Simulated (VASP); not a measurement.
Here is a VASP 6.6.1 calculation.

File INCAR:

```
  PREC = Accurate
  ENCUT = 520
  EDIFF = 1E-7
  ISMEAR = 0
  SIGMA = 0.05
  LREAL = False
  LASPH = True
  NELM = 80
  ALGO = Normal
  ISIF = 2
  LWAVE = False
  LCHARG = False
  LDIPOL = True
  IDIPOL = 3
  DIPOL = 0.5 0.5 0.500
  GGA = PE
  IVDW = 12
  IBRION = 2
  NSW = 90
  EDIFFG = -0.03
  KPAR = 2
```

File KPOINTS:

```
Automatic mesh
0
Gamma
  2 3 1
```

POSCAR

```
InP
1.0
    8.3347933232      0.0000000000      0.0000000000
    0.0000000000      5.8935888786      0.0000000000
    0.0000000000      0.0000000000     20.1673966616
In P
6 6
Selective dynamics
Direct
    0.2500000000      0.5000000000      0.3966798558  F F F
    0.7500000000      0.5000000000      0.3966798558  F F F
    0.5000000000      0.0000000000      0.5000000000  T T T
    0.0000000000      0.0000000000      0.5000000000  T T T
    0.7500000000      0.5000000000      0.6033201442  T T T
    0.2500000000      0.5000000000      0.6033201442  T T T
    0.5000000000      0.2500000000      0.3966798558  F F F
    0.0000000000      0.2500000000      0.3966798558  F F F
    0.7500000000      0.7500000000      0.5000000000  T T T
    0.2500000000      0.7500000000      0.5000000000  T T T
    0.0000000000      0.2500000000      0.6033201442  T T T
    0.5000000000      0.2500000000      0.6033201442  T T T
```

Potentials or basis: VASP PAW PBE potentials, release 64 (In_d, P).

Run with:

```bash
$ cat potpaw_PBE.64/In_d/POTCAR potpaw_PBE.64/P/POTCAR > POTCAR
$ mpirun -np 4 vasp_std > vasp.out
```

Question: Predict the band gap on the k mesh.

Answer: 0.67 eV.

Question: Predict the dispersion energy per atom.

Answer: -0.193 eV.

Question: What does it give for the energy gained by relaxing?

Answer: 130.1 meV/atom.

Final structure:
```
In P
1.0
     8.33479    0.00000    0.00000
     0.00000    5.89359    0.00000
     0.00000    0.00000   20.16740
In P
6 6
Direct
  0.25000 0.50000 0.39668
  0.75000 0.50000 0.39668
  0.50000 0.05571 0.51092
  0.00000 0.05571 0.51092
  0.75000 0.48815 0.58096
  0.25000 0.48815 0.58096
  0.50000 0.25000 0.39668
  0.00000 0.25000 0.39668
  0.75000 0.80277 0.49286
  0.25000 0.80277 0.49286
  0.00000 0.28232 0.62018
  0.50000 0.28232 0.62018
```

Caveat: semilocal functionals underestimate gaps, and a narrow one can read as zero; spin-orbit coupling is left out, which moves the levels of the heavy elements.

Timing: the PBE+D3(BJ) relaxation behind this (12 atoms in its input) took 50 min (wall time) on 4 MPI ranks of Intel Xeon Platinum 8259CL (Skylake/Cascade Lake). The host was shared with other jobs, which can slow a run.
